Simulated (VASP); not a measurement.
# TlCl (Pm-3m) in VASP: notebook

TlCl is run at these levels: PBE+D3(BJ); tasks: single point.

Everything below comes from runs of VASP 6.6.1. Logs are shortened: lines on timing, memory, paths and dates and some standing lists are left out, and cuts for length are marked.

## 1. The cell of the first run

It takes space group Pm-3m (No. 221, cubic). Conventional cell: a = 3.838 Å, b = 3.838 Å, c = 3.838 Å, α = 90.00°, β = 90.00°, γ = 90.00°. Within 4.4 Å of Tl (site symmetry m-3m) lie 8 Cl at 3.32 Å and 6 Tl at 3.84 Å. Within 4.4 Å of Cl (site symmetry m-3m) lie 8 Tl at 3.32 Å and 6 Cl at 3.84 Å.

## 2. Single point, PBE+D3(BJ) (28.26 Å³/atom)

INCAR reads:

```
SYSTEM = TlCl
PREC = Accurate
ENCUT = 500
EDIFF = 1E-6
ISMEAR = 0
SIGMA = 0.02
LREAL = .FALSE.
LASPH = .TRUE.
NELM = 120
ALGO = Normal
ISIF = 2
LWAVE = .FALSE.
LCHARG = .FALSE.
GGA = PE
IVDW = 12
NBANDS = 17
GGA_COMPAT = .FALSE.
```

KPOINTS reads:

```
Automatic mesh
0
G
  8 8 8
  0 0 0
```

POSCAR reads:

```
TlCl
1.0
    3.8377046117      0.0000000000      0.0000000000
    0.0000000000      3.8377046117      0.0000000000
    0.0000000000      0.0000000000      3.8377046117
Tl Cl
1 1
Direct
    0.0000000000      0.0000000000      0.0000000000
    0.5000000000      0.5000000000      0.5000000000
```

Potentials or basis: VASP PAW PBE potentials, release 64 (Tl_d, Cl).

Command:

```bash
$ cat potpaw_PBE.64/Tl_d/POTCAR potpaw_PBE.64/Cl/POTCAR > POTCAR
$ mpirun -np 1 vasp_std > vasp.out
```

OUTCAR:

```text
SYSTEM = TlCl
   PREC = Accurate
   ENCUT = 500
   EDIFF = 1E-6
   ISMEAR = 0
   LREAL = .FALSE.
   LASPH = .TRUE.
   NELM = 120
   ISIF = 2
   GGA = PE
   IVDW = 12
 IVDW          = 12

 ion  position               nearest neighbor table
   1  0.000  0.000  0.000-   2 3.32   2 3.32   2 3.32   2 3.32   2 3.32   2 3.32   2 3.32   2 3.32

   2  0.500  0.500  0.500-   1 3.32   1 3.32   1 3.32   1 3.32   1 3.32   1 3.32   1 3.32   1 3.32

  LATTYP: Found a simple cubic cell.
 ALAT       =     3.8377046117

  Lattice vectors:

 A1 = (   3.8377046117,   0.0000000000,   0.0000000000)
 A2 = (   0.0000000000,   3.8377046117,   0.0000000000)
 A3 = (   0.0000000000,   0.0000000000,   3.8377046117)

Analysis of symmetry for initial positions (statically):
=====================================================================
 Subroutine PRICEL returns:
 Original cell was already a primitive cell.

 Routine SETGRP: Setting up the symmetry group for a
 simple cubic supercell.

 Subroutine GETGRP returns: Found 48 space group operations
 (whereof 48 operations were pure point group operations)
 out of a pool of 48 trial point group operations.

The static configuration has the point symmetry O_h .

Analysis of symmetry for dynamics (positions and initial velocities):
=====================================================================
 Subroutine PRICEL returns:
 Original cell was already a primitive cell.

 Routine SETGRP: Setting up the symmetry group for a
 simple cubic supercell.

 Subroutine GETGRP returns: Found 48 space group operations
 (whereof 48 operations were pure point group operations)
 out of a pool of 48 trial point group operations.

The dynamic configuration has the point symmetry O_h .

 Subroutine INISYM returns: Found 48 space group operations
 (whereof 48 operations are pure point group operations),
 and found     1 'primitive' translations

----------------------------------------------------------------------------------------

                                     Primitive cell

  volume of cell :      56.5216

  direct lattice vectors                    reciprocal lattice vectors
     3.837704612  0.000000000  0.000000000     0.260572426  0.000000000  0.000000000
     0.000000000  3.837704612  0.000000000     0.000000000  0.260572426  0.000000000
     0.000000000  0.000000000  3.837704612     0.000000000  0.000000000  0.260572426

  length of vectors
     3.837704612  3.837704612  3.837704612     0.260572426  0.260572426  0.260572426

  position of ions in fractional coordinates (direct lattice)
     0.000000000  0.000000000  0.000000000
     0.500000000  0.500000000  0.500000000

  ion indices of the primitive-cell ions
   primitive index   ion index
                 1           1
                 2           2

----------------------------------------------------------------------------------------

 KPOINTS: Automatic mesh

Automatic generation of k-mesh.
 Grid dimensions read from file:
 generate k-points for:    8    8    8

 Generating k-lattice:

  Cartesian coordinates                     Fractional coordinates (reciprocal lattice)
     0.032571553  0.000000000  0.000000000     0.125000000  0.000000000  0.000000000
     0.000000000  0.032571553  0.000000000     0.000000000  0.125000000  0.000000000
     0.000000000  0.000000000  0.032571553     0.000000000  0.000000000  0.125000000

  Length of vectors
     0.032571553  0.032571553  0.032571553

  Shift w.r.t. Gamma in fractional coordinates (k-lattice)
     0.000000000  0.000000000  0.000000000

 Subroutine IBZKPT returns following result:
 ===========================================

 Found     35 irreducible k-points:

 Following reciprocal coordinates:
            Coordinates               Weight
  0.000000  0.000000  0.000000      1.000000
  0.125000  0.000000  0.000000      6.000000
  0.250000  0.000000  0.000000      6.000000
  0.375000  0.000000  0.000000      6.000000
  0.500000  0.000000  0.000000      3.000000
  0.125000  0.125000  0.000000     12.000000
[... 16 lines left out ...]
  0.375000  0.375000  0.125000     24.000000
  0.500000  0.375000  0.125000     24.000000
 [... further k-points ...]
   k-points           NKPTS =     35   k-points in BZ     NKDIM =     35   number of bands    NBANDS=     17
   number of dos      NEDOS =    301   number of ions     NIONS =      2
   total plane-waves  NPLWV =  21952
   dimension x,y,z NGX =    28 NGY =   28 NGZ =   28
   dimension x,y,z NGXF=    56 NGYF=   56 NGZF=   56
   ions per type =               1   1
   NGX,Y,Z   is equivalent  to a cutoff of  12.13, 12.13, 12.13 a.u.
   NGXF,Y,Z  is equivalent  to a cutoff of  24.26, 24.26, 24.26 a.u.
 SYSTEM =  TlCl
   PREC   = accura    normal or accurate (medium, high low for compatibility)
   ISTART =      0    job   : 0-new  1-cont  2-samecut
   ICHARG =      2    charge: 1-file 2-atom 10-const
   ISPIN  =      1    spin polarized calculation?
   LNONCOLLINEAR =      F non collinear calculations
   LSORBIT =      F    spin-orbit coupling
   LASPH  =      T    aspherical Exc in radial PAW
   ENCUT  =  500.0 eV  36.75 Ry    6.06 a.u.   7.00  7.00  7.00*2*pi/ulx,y,z
   NELM   =    120;   NELMIN=  2; NELMDL= -5     # of ELM steps
   EDIFF  = 0.1E-05   stopping-criterion for ELM
   LREAL  =      F    real-space projection
   EDIFFG = 0.1E-04   stopping-criterion for IOM
   NSW    =      0    number of steps for IOM
   IBRION =     -1    ionic relax: 0-MD 1-quasi-New 2-CG
   NFREE  =      0    steps in history (QN), initial steepest desc. (CG)
   ISIF   =      2    stress and relaxation
   ISYM   =      2    0-nonsym 1-usesym 2-fastsym
   POTIM  = 0.5000    time-step for ionic-motion
   TEBEG  =    0.0;   TEEND  =   0.0 temperature during run
   PSTRESS=    0.0 pullay stress
   NELECT =      20.0000    total number of electrons
   NUPDOWN=      -1.0000    fix difference up-down
   EMIN   =  10.00;   EMAX   =-10.00  energy-range for DOS
   EFERMI =   0.00;   METHOD = LEGACY
   ISMEAR =     0;   SIGMA  =   0.02  broadening in eV -4-tet -1-fermi 0-gaus
   EFERMI_NEDOS =   21; number of points for ismear=-14 and -15
   IALGO  =     38    algorithm
   IMIX   =      4    mixing-type and parameters
     AMIX     =   0.40;   BMIX     =  1.00
     AMIX_MAG =   1.60;   BMIX_MAG =  1.00
  volume/ion in A,a.u.               =      28.26       190.71
  Fermi-wavevector in a.u.,A,eV,Ry     =   1.157924  2.188159 18.242519  1.340787
  Thomas-Fermi vector in A             =   2.294531
   LORBIT       =      0    0 simple, 1 ext, 2 COOP (PROOUT), +10 PAW based schemes
   GGA     = PE    functional components
   LHFCALC =     F    Hartree Fock is set to
   AEXX    =    0.0000 exact exchange contribution
   IVDW    =    12    specifies the selected vdW correction
   LEPSILON=     F    determine dielectric tensor
   LRPA    =     F    only Hartree local field effects (RPA)
 non-spin polarized calculation
 Gauss-broadening in eV      SIGMA  =   0.02
  energy-cutoff  :      500.00
  volume of cell :       56.52
 maximum number of plane-waves:      1472
 NGX is ok and might be reduce to    28

 number of electron      19.9999993 magnetization

 Free energy of the ion-electron system (eV)
  ---------------------------------------------------
  ext. energy  EPLUGINS =         0.00000000
  ---------------------------------------------------
  free energy    TOTEN  =        -6.00566918 eV

  energy without entropy =       -6.00566918  energy(sigma->0) =       -6.00566918

 E-fermi :   2.8627     XC(G=0):  -9.1244

 val. band max:        2.6845172174   @ k =   0.5000   0.0000   0.0000
 cond. band min:       4.7739660357   @ k =   0.5000   0.0000   0.0000
 fundamental gap:      2.0894488184
 Fermi energy:         2.8626811871

 k-point     1 :       0.0000    0.0000    0.0000
  band No.  band energies     occupation
      1     -11.0793      2.00000
      2      -7.2460      2.00000
      3      -7.2460      2.00000
      4      -7.0029      2.00000
      5      -7.0029      2.00000
      6      -7.0029      2.00000
[... 9 lines left out ...]
     16      15.1780      0.00000
     17      16.8889      0.00000

 k-point     2 :       0.1250    0.0000    0.0000
  band No.  band energies     occupation
      1     -11.0449      2.00000
      2      -7.2439      2.00000
      3      -7.2203      2.00000
      4      -7.0148      2.00000
      5      -7.0148      2.00000
      6      -7.0018      2.00000
[... 9 lines left out ...]
     16      16.0072      0.00000
     17      16.7412      0.00000

 k-point     3 :       0.2500    0.0000    0.0000
  band No.  band energies     occupation
      1     -10.9590      2.00000
      2      -7.2389      2.00000
      3      -7.1598      2.00000
      4      -7.0433      2.00000
      5      -7.0433      2.00000
      6      -6.9992      2.00000
[... 9 lines left out ...]
     16      15.8934      0.00000
     17      16.8584      0.00000

 k-point     4 :       0.3750    0.0000    0.0000
  band No.  band energies     occupation
      1     -10.8689      2.00000
      2      -7.2338      2.00000
      3      -7.1024      2.00000
      4      -7.0714      2.00000
      5      -7.0714      2.00000
      6      -6.9966      2.00000
[... 9 lines left out ...]
     16      15.0472      0.00000
     17      16.8477      0.00000
[... 343 lines left out ...]
      1     -10.7571      2.00000
      2      -7.1507      2.00000
      3      -7.1025      2.00000
      4      -7.0442      2.00000
      5      -7.0412      2.00000
      6      -7.0139      2.00000
[... 9 lines left out ...]
     16      14.6108      0.00000
     17      16.8575      0.00000

 k-point    23 :       0.3750    0.3750    0.1250
  band No.  band energies     occupation
      1     -10.7356      2.00000
      2      -7.1325      2.00000
      3      -7.0879      2.00000
      4      -7.0703      2.00000
      5      -7.0358      2.00000
      6      -6.9866      2.00000
[... 9 lines left out ...]
     16      14.4204      0.00000
     17      16.1101      0.00000

 k-point    24 :       0.5000    0.3750    0.1250
  band No.  band energies     occupation
      1     -10.7154      2.00000
      2      -7.1259      2.00000
      3      -7.0916      2.00000
      4      -7.0689      2.00000
      5      -7.0412      2.00000
      6      -6.9618      2.00000
[... 9 lines left out ...]
     16      14.3078      0.00000
     17      16.4993      0.00000

 [... further k-points ...]

------------------------ aborting loop because EDIFF is reached ----------------------------------------

 Edisp (eV)   -0.50941

 E8    (eV) :    -0.2329

  FORCE on cell =-STRESS in cart. coord.  units (eV):
  Direction    XX          YY          ZZ          XY          YZ          ZX
  --------------------------------------------------------------------------------------
  -------------------------------------------------------------------------------------
  Total       0.15732     0.15732     0.15732     0.00000     0.00000     0.00000
  in kB       4.45932     4.45932     4.45932     0.00000     0.00000     0.00000
  external pressure =        4.46 kB  Pullay stress =        0.00 kB

 VOLUME and BASIS-vectors are now :
 -----------------------------------------------------------------------------
  energy-cutoff  :      500.00
  volume of cell :       56.52
      direct lattice vectors                 reciprocal lattice vectors
     3.837704612  0.000000000  0.000000000     0.260572426  0.000000000  0.000000000
     0.000000000  3.837704612  0.000000000     0.000000000  0.260572426  0.000000000
     0.000000000  0.000000000  3.837704612     0.000000000  0.000000000  0.260572426

 POSITION                                       TOTAL-FORCE (eV/Angst)
 -----------------------------------------------------------------------------------
      0.00000      0.00000      0.00000         0.000000      0.000000      0.000000
      1.91885      1.91885      1.91885         0.000000      0.000000      0.000000
 -----------------------------------------------------------------------------------
    total drift:                               -0.000000      0.000000      0.000000

  FREE ENERGIE OF THE ION-ELECTRON SYSTEM (eV)
  ---------------------------------------------------
  free  energy   TOTEN  =        -6.5150750202 eV

  energy  without entropy=       -6.5150750202  energy(sigma->0) =       -6.51507502
```

It took 12 s on 1 thread of Intel Xeon Platinum 8488C (Sapphire Rapids), shared host; peak memory 0.18 GiB.

What came out:

```
Free energy                : -6.5151 eV
Pressure                   : 0.4 GPa
Band gap on the k mesh     : 2.09 eV
Dispersion energy per atom : -0.255 eV
```

Levels at points of the mesh, in eV from the valence-band top:
| k point | band 8 | band 9 | band 10 | band 11 | band 12 | band 13 |
| --- | --- | --- | --- | --- | --- | --- |
| (0.00, 0.00, 0.00) | -1.51 | -1.51 | -1.51 | 7.81 | 7.81 | 7.81 |
| (0.50, 0.00, 0.00) | -1.09 | -1.09 | 0.00 | 2.09 | 6.57 | 6.57 |
| (0.50, 0.50, 0.00) | -2.97 | -2.97 | -1.04 | 4.89 | 4.89 | 8.44 |
| (0.50, 0.50, 0.50) | -2.00 | -2.00 | -2.00 | 2.55 | 2.55 | 2.55 |

Caveat: spin-orbit coupling is left out, which moves the levels of the heavy elements. A k mesh can miss the band edges.

[end of part 1 of 2]
